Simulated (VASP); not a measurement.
# CoCN (R3m) in VASP: notebook, part 3 of 3

VASP 6.6.1. Earlier steps stand in the parts before.

### 4 Single point, LDA, collinear spin, ferromagnetic start

This run uses another cell than the first one, of 8.68 Å³/atom.

File INCAR:

```
SYSTEM = CoCN
  ALGO = Normal
  EDIFF = 1E-6
  ENCUT = 600
  GGA = CA
  GGA_COMPAT = .False.
  ISIF = 2
  ISMEAR = -1
  ISPIN = 2
  LASPH = .True.
  LCHARG = .True.
  LELF = .True.
  LMAXMIX = 4
  LORBIT = 11
  LREAL = .False.
  LVHAR = .True.
  LWAVE = .False.
  MAGMOM = 2 0 0
  NBANDS = 20
  NELM = 200
  PREC = Accurate
  SIGMA = 0.05
```

File KPOINTS:

```
k-points
0
Gamma
  11 11 11
  0 0 0
```

File POSCAR:

```
CoCN
1.0
    1.4294851762      0.8253136513      3.6777819920
   -1.4294851762      0.8253136513      3.6777819920
    0.0000000000     -1.6506273026      3.6777819920
Co N C
1 1 1
Direct
    0.0025050000      0.0025050000      0.0025050000
    0.5618340000      0.5618340000      0.5618340000
    0.4448776700      0.4448776700      0.4448776700
```

Potentials or basis: VASP PAW LDA potentials, release 64 (Co, N, C).

Started as:

```
> cat potpaw_LDA.64/Co/POTCAR potpaw_LDA.64/N/POTCAR potpaw_LDA.64/C/POTCAR > POTCAR
> mpirun -np 1 vasp_std > vasp.out
```

OUTCAR:

```text
SYSTEM = CoCN
   EDIFF = 1E-6
   ENCUT = 600
   GGA = CA
   ISIF = 2
   ISMEAR = -1
   ISPIN = 2
   LASPH = .True.
   LORBIT = 11
   LREAL = .False.
   NELM = 200
   PREC = Accurate

 ion  position               nearest neighbor table
   1  0.003  0.003  0.003-   2 2.03   2 2.03   2 2.03   3 2.04   3 2.04   3 2.04
   2  0.562  0.562  0.562-   3 1.29   1 2.03   1 2.03   1 2.03
   3  0.445  0.445  0.445-   2 1.29   1 2.04   1 2.04   1 2.04

  LATTYP: Found a trigonal (rhomboedric) cell.
 ALAT       =     4.0312096042
 COS(alpha) =     0.7485112584

  Lattice vectors:

 A1 = (   1.4294851762,   0.8253136513,   3.6777819920)
 A2 = (  -1.4294851762,   0.8253136513,   3.6777819920)
[... 1325 lines left out ...]
  volume of cell :       26.03
      direct lattice vectors                 reciprocal lattice vectors
     1.429485176  0.825313651  3.677781992     0.349776275  0.201943426  0.090634337
    -1.429485176  0.825313651  3.677781992    -0.349776275  0.201943426  0.090634337
     0.000000000 -1.650627303  3.677781992     0.000000000 -0.403886853  0.090634337

 POSITION                                       TOTAL-FORCE (eV/Angst)
 -----------------------------------------------------------------------------------
      0.00000      0.00000      0.02764         0.000000     -0.000000     -0.098466
      0.00000      0.00000      6.19891         0.000000      0.000000     -0.993922
      0.00000      0.00000      4.90849         0.000000     -0.000000      1.092388
 -----------------------------------------------------------------------------------
    total drift:                                0.000000     -0.000000      0.000215

  FREE ENERGIE OF THE ION-ELECTRON SYSTEM (eV)
  ---------------------------------------------------
  free  energy   TOTEN  =       -26.4722825527 eV

  energy  without entropy=      -26.4627396207  energy(sigma->0) =      -26.46751109

 total charge

# of ion       s       p       d       tot
------------------------------------------
    1        0.395   0.574   7.389   8.358
    2        1.236   2.510   0.000   3.746
    3        0.873   1.548   0.000   2.422
--------------------------------------------------
tot          2.504   4.633   7.389  14.525

 magnetization (x)

# of ion       s       p       d       tot
------------------------------------------
    1       -0.000  -0.000   0.001   0.001
    2       -0.000  -0.000   0.000  -0.000
    3       -0.000  -0.000   0.000  -0.000
--------------------------------------------------
tot         -0.000  -0.000   0.001   0.001
```

OSZICAR:

```text
N       E                     dE             d eps       ncg     rms          rms(c)
DAV:   1     0.103280873894E+03    0.10328E+03   -0.86503E+03 11952   0.111E+03
DAV:   2    -0.231682164242E+02   -0.12645E+03   -0.11162E+03 12380   0.258E+02
DAV:   3    -0.324376796275E+02   -0.92695E+01   -0.88832E+01 13788   0.724E+01
DAV:   4    -0.325941133269E+02   -0.15643E+00   -0.15606E+00 13176   0.909E+00
DAV:   5    -0.325979740211E+02   -0.38607E-02   -0.38603E-02 14164   0.146E+00    0.243E+01
DAV:   6    -0.488623943674E+02   -0.16264E+02   -0.43104E+01 13448   0.156E+02    0.569E+01
DAV:   7    -0.270681478629E+02    0.21794E+02   -0.23097E+01 14192   0.106E+02    0.953E+00
DAV:   8    -0.264485490909E+02    0.61960E+00   -0.27147E+00 16096   0.266E+01    0.316E+00
DAV:   9    -0.264799790201E+02   -0.31430E-01   -0.30278E-01 13552   0.479E+00    0.159E+00
DAV:  10    -0.264698195302E+02    0.10159E-01   -0.24279E-02 15484   0.246E+00    0.619E-01
DAV:  11    -0.264722067051E+02   -0.23872E-02   -0.31353E-03 14876   0.675E-01    0.233E-01
DAV:  12    -0.264722867736E+02   -0.80068E-04   -0.25480E-04 16988   0.259E-01    0.101E-01
DAV:  13    -0.264722845221E+02    0.22514E-05   -0.62025E-05 16020   0.103E-01    0.529E-02
DAV:  14    -0.264722824625E+02    0.20596E-05   -0.45880E-06 14056   0.328E-02    0.275E-02
DAV:  15    -0.264722825527E+02   -0.90195E-07   -0.11146E-06  8684   0.178E-02
   1 F= -.26472283E+02 E0= -.26467511E+02  d E =-.954293E-02  mag=    -0.0002
```

stdout:

```text
POSCAR found type information on POSCAR CoN C
 POSCAR found :  3 types and       3 ions
 scaLAPACK will be used
 LDA part: xc-table for (Slater(with rela. corr.)+CA(PZ))
 , standard interpolation
 POSCAR, INCAR and KPOINTS ok, starting setup
 FFT: planning ... GRIDC
 FFT: planning ... GRID_SOFT
 FFT: planning ... GRID
 WAVECAR not read
 entering main loop
```

Wall time 7 min (1 thread of Oxide Virtual Turin-like, shared host); peak memory 0.23 GiB.

What came out:

| Quantity | Value |
| --- | --- |
| Free energy | -26.4723 eV |
| Pressure | -30.1 GPa |
| Largest force | 1.092 eV/Å |
| Band gap on the k mesh | zero (filled and empty bands overlap) |
| Net moment | 0.00 μB per cell |
| Valence electrons inside the program's atomic spheres | Co 8.36; N 3.75; C 2.42 |

Forces on the atoms (eV/Å):
```
Co   0.000  0.000 -0.098
N    0.000  0.000 -0.994
C    0.000  0.000  1.092
```

Levels at points of the mesh, in eV from the Fermi level:
Spin up:
```csv
k point,band 6,band 7,band 8,band 9,band 10,band 11,band 12,band 13
"(0.00, 0.00, 0.00)",-2.06,-2.06,-1.32,-1.30,-1.30,6.08,6.08,9.69
```
Spin down:
```
           k point  band 5  band 6  band 7  band 8  band 9  band 10  band 11  band 12  band 13  band 14
(0.00, 0.00, 0.00)   -3.21   -2.06   -2.06   -1.32   -1.30    -1.30     6.08     6.08     9.69    10.63
```

Caveat: the stress differs along the axes, from -41 to -25 GPa; the moments typed at the start vanished in this run; forces of over 1 eV/Å act on the atoms, so gaps and moduli don't describe the material at rest.

### 5 Single point, PBEsol, collinear spin, ferromagnetic start

This run uses another cell than the first one, of 8.68 Å³/atom.

File INCAR:

```
  ALGO = Normal
  EDIFF = 1E-6
  ENCUT = 600
  GGA = PS
  GGA_COMPAT = F
  ISIF = 2
  ISMEAR = -1
  ISPIN = 2
  LASPH = T
  LCHARG = F
  LMAXMIX = 4
  LORBIT = 11
  LREAL = F
  LWAVE = F
  MAGMOM = 2 0 0
  NBANDS = 20
  NELM = 200
  PREC = Accurate
  SIGMA = 0.05
```

File KPOINTS:

```
k-points
0
Gamma
  11 11 11
```

POSCAR is that of step 4.

Potentials or basis: VASP PAW PBE potentials, release 64 (Co, N, C).

Started as:

```
> cat potpaw_PBE.64/Co/POTCAR potpaw_PBE.64/N/POTCAR potpaw_PBE.64/C/POTCAR > POTCAR
> mpirun -np 1 vasp_std > vasp.out
```

OUTCAR:

```text
EDIFF = 1E-6
   ENCUT = 600
   GGA = PS
   ISIF = 2
   ISMEAR = -1
   ISPIN = 2
   LASPH = T
   LORBIT = 11
   LREAL = F
   NELM = 200
   PREC = Accurate

 ion  position               nearest neighbor table
   1  0.003  0.003  0.003-   2 2.03   2 2.03   2 2.03   3 2.04   3 2.04   3 2.04
   2  0.562  0.562  0.562-   3 1.29   1 2.03   1 2.03   1 2.03
   3  0.445  0.445  0.445-   2 1.29   1 2.04   1 2.04   1 2.04

  LATTYP: Found a trigonal (rhomboedric) cell.
 ALAT       =     4.0312096042
 COS(alpha) =     0.7485112584

  Lattice vectors:

 A1 = (   1.4294851762,   0.8253136513,   3.6777819920)
 A2 = (  -1.4294851762,   0.8253136513,   3.6777819920)
[... 1325 lines left out ...]
  volume of cell :       26.03
      direct lattice vectors                 reciprocal lattice vectors
     1.429485176  0.825313651  3.677781992     0.349776275  0.201943426  0.090634337
    -1.429485176  0.825313651  3.677781992    -0.349776275  0.201943426  0.090634337
     0.000000000 -1.650627303  3.677781992     0.000000000 -0.403886853  0.090634337

 POSITION                                       TOTAL-FORCE (eV/Angst)
 -----------------------------------------------------------------------------------
      0.00000      0.00000      0.02764         0.000000      0.000000     -0.063061
      0.00000      0.00000      6.19891         0.000000     -0.000000     -0.786586
      0.00000      0.00000      4.90849         0.000000      0.000000      0.849647
 -----------------------------------------------------------------------------------
    total drift:                               -0.000000     -0.000000      0.000430

  FREE ENERGIE OF THE ION-ELECTRON SYSTEM (eV)
  ---------------------------------------------------
  free  energy   TOTEN  =       -25.0656417878 eV

  energy  without entropy=      -25.0563590290  energy(sigma->0) =      -25.06100041

 total charge

# of ion       s       p       d       tot
------------------------------------------
    1        0.393   0.575   7.374   8.342
    2        1.244   2.522   0.000   3.766
    3        0.879   1.540   0.000   2.419
--------------------------------------------------
tot          2.517   4.637   7.374  14.528

 magnetization (x)

# of ion       s       p       d       tot
------------------------------------------
    1       -0.000  -0.000   0.001   0.001
    2       -0.000  -0.000   0.000  -0.000
    3       -0.000  -0.000   0.000  -0.000
--------------------------------------------------
tot         -0.000  -0.000   0.001   0.001
```

stdout:

```text
POSCAR found type information on POSCAR CoN C
 POSCAR found :  3 types and       3 ions
 scaLAPACK will be used
 -----------------------------------------------------------------------------
|                                                                             |
|                                                                             |
|     You enforced a specific xc type in the INCAR file but a different       |
|     I HOPE YOU KNOW WHAT YOU ARE DOING!                                     |
|                                                                             |
 -----------------------------------------------------------------------------

 LDA part: xc-table for (Slater+PW92), standard interpolation
 POSCAR, INCAR and KPOINTS ok, starting setup
 FFT: planning ... GRIDC
 FFT: planning ... GRID_SOFT
 FFT: planning ... GRID
 WAVECAR not read
 entering main loop
```

It took 7.5 min on 1 thread of Oxide Virtual Turin-like, shared host; peak memory 0.28 GiB.

What came out:

- Free energy: -25.0656 eV
- Pressure: -23.6 GPa
- Largest force: 0.850 eV/Å
- Band gap on the k mesh: zero (filled and empty bands overlap)
- Net moment: 0.00 μB per cell
- Valence electrons inside the program's atomic spheres: Co 8.34; N 3.77; C 2.42

Forces on the atoms (eV/Å):
```
Co   0.000  0.000 -0.063
N    0.000  0.000 -0.787
C    0.000  0.000  0.850
```

Stress tensor (GPa, compression positive):
```
-19.50   0.00   0.00
  0.00 -19.50   0.00
  0.00   0.00 -31.94
```

Levels at points of the mesh, in eV from the Fermi level:
Spin up:
```tsv
k point	band 5	band 6	band 7	band 8	band 9	band 10	band 11	band 12	band 13	band 14
(0.00, 0.00, 0.00)	-3.20	-2.06	-2.06	-1.33	-1.30	-1.30	6.12	6.12	9.65	10.61
```
Spin down:
| k point | band 5 | band 6 | band 7 | band 8 | band 9 | band 10 | band 11 | band 12 | band 13 | band 14 |
| --- | --- | --- | --- | --- | --- | --- | --- | --- | --- | --- |
| (0.00, 0.00, 0.00) | -3.20 | -2.06 | -2.06 | -1.33 | -1.30 | -1.30 | 6.12 | 6.12 | 9.65 | 10.61 |

Caveat: the stress differs along the axes, from -32 to -19 GPa; the moments typed at the start vanished in this run; the PAW data sets were made with another functional, which shifts forces and pressure a little. With open d or f shells a metallic result of PBEsol can be an artefact of self-interaction; +U or a hybrid may open a gap.
